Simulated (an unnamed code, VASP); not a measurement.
## GePd in VASP and in the unnamed code

POSCAR

```
GePd
1.0
    3.1716700000      0.0000000000      0.0000000000
    0.0000000000      3.1716700000      0.0000000000
    0.0000000000      0.0000000000      3.1716700000
Ge Pd
1 1
Direct
    0.0000000000      0.0000000000      0.0000000000
    0.5000000000      0.5000000000      0.5000000000
```

Contents of INCAR.step1:

```
SYSTEM = GePd
PREC = Accurate
ENCUT = 550
ISMEAR = -1
SIGMA = 0.05
LREAL = .False.
LASPH = .True.
NELM = 200
LMAXMIX = 4
LDAU = .True.
LDAUTYPE = 2
LDAUL = -1 2
LDAUU = 0 5
LDAUJ = 0 0
NBANDS = 19
GGA = PE
ALGO = Normal
EDIFF = 1E-5
LWAVE = .True.
LCHARG = .False.
GGA_COMPAT = .False.
```

File INCAR.step2:

```
SYSTEM = GePd
PREC = Accurate
ENCUT = 550
EDIFF = 1E-6
ISMEAR = -1
SIGMA = 0.05
LREAL = .False.
LASPH = .True.
NELM = 200
ALGO = Normal
ISIF = 2
LWAVE = .False.
LCHARG = .False.
LMAXMIX = 4
LDAU = .True.
LDAUTYPE = 2
LDAUL = -1 2
LDAUU = 0 5
LDAUJ = 0 0
LDAUPRINT = 1
METAGGA = R2SCAN
LMIXTAU = .True.
NBANDS = 19
ISTART = 1
GGA_COMPAT = .False.
```

KPOINTS

```
Automatic mesh
0
Gamma
  8 8 8
  0 0 0
```

File input.yaml:

```yaml
crystal:
  lattice:
    - [3.17167, 0.0, 0.0]
    - [0.0, 3.17167, 0.0]
    - [0.0, 0.0, 3.17167]
  atoms:
    - { symbol: Ge, position: [0.0, 0.0, 0.0] }
    - { symbol: Pd, position: [0.5, 0.5, 0.5] }
hamiltonian:
  xc: r2scan
  pseudopotentials: { kind: paw }
  hubbard: { sites: [{ species: Pd, l: d, u_eff: 5.0 }] }
kpoints:
  mp_grid: { grid: [8, 8, 8] }
scf:
  occupations: { method: fermi_dirac, width: 0.05 }
  n_extra_bands: 6
output:
  forces: true
  stress: true
  eigenvalues: true
  dos: { projected: true, de: 0.05, nscf_kmesh: { grid: [12, 12, 12] } }
```

Alike in both runs: functional r2SCAN; k mesh 8 × 8 × 8; occupations fermi-dirac, width 0.05 eV; no spin polarisation; Hubbard terms Pd d U = 5.0 eV.

|  | VASP | unnamed code |
| --- | --- | --- |
| version | VASP 6.6.1 | unnamed code |
| potentials or method | VASP PAW PBE potentials, release 64 (Ge_d, Pd) | unnamed-code PAW |
| plane-wave cutoff (eV) | 550 | 500 |
| valence electrons in the cell | 24 | 32 |
| task | single point | projected density of states |

The unnamed code gave:

| Property | Result |
| --- | --- |
| gap on the k mesh at the Fermi level (eV) | none |
| pressure (GPa) | -1.7 |

Task: Which values does VASP return?

Result: gap on the k mesh at the Fermi level (eV): none; pressure (GPa): -7.8.

VASP's potentials were made for PBE, not for r2SCAN. The programs project onto different local orbitals, so the same U acts differently, and such runs can settle in different states. A gap of «none» marks a metal or a gap that the smearing closes. VASP's potentials hold 24 valence electrons a cell and the unnamed code's 32, so a difference there can come from the potentials and not from the codes.

Cost of the runs:

|  | VASP | unnamed code |
| --- | --- | --- |
| wall time | not given | 4.8 s |
| run on | 1 core | 2 threads |
| processor | AMD EPYC (Zen 3) | Intel Xeon Platinum 8259CL (Skylake/Cascade Lake) |
| launch command | `mpirun -np 1 vasp_std > vasp.out` | `dft run input.yaml --threads 2 --pin off --max-ram 5632MiB --backend cpu --events-out ev --progress --plain --runs-dir out` |

Each time is that of a single run on a shared host, so it is rough. A run may also have computed things that aren't shown. The unnamed code was a development build.
